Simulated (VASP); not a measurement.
A run of VASP 6.6.1 is set up as follows.

File INCAR:

```
  ALGO = Normal
  EDIFF = 1E-6
  ENCUT = 520
  GGA = PE
  ISIF = 2
  ISMEAR = -1
  LASPH = True
  LCHARG = False
  LREAL = False
  LWAVE = False
  NBANDS = 11
  NELM = 100
  PREC = Accurate
  SIGMA = 0.02
```

File KPOINTS:

```
k-points
0
Gamma
  10 10 10
```

The input POSCAR:

```
BP
1.0
    0.0756105228      2.3439262068      2.3439262068
    2.3439262068      0.0756105228      2.3439262068
    2.3439262068      2.3439262068      0.0756105228
B P
1 1
Direct
    0.0007084721      0.0007084721      0.0007084721
    0.2492915279      0.2492915279      0.2492915279
```

Potentials or basis: VASP PAW PBE potentials, release 64 (B, P).

Launch:

```sh
$ cat potpaw_PBE.64/B/POTCAR potpaw_PBE.64/P/POTCAR > POTCAR
$ mpirun -np 1 vasp_std > vasp.out
```

(1) Estimate the largest force.

(2) Predict the band gap on the k mesh.

## Answers

(1) 0.033 eV/Å.

(2) 1.13 eV, indirect (least direct gap 2.55 eV).

Caveat: the cell differs from its parent crystal (strain along [111] +5.0%).

Time and hardware: the PBE single point behind this (2 atoms in its input) took 17 s (wall time) on one MPI rank of Intel Xeon 6975P-C (Granite Rapids). The host was shared with other jobs, which can slow a run.
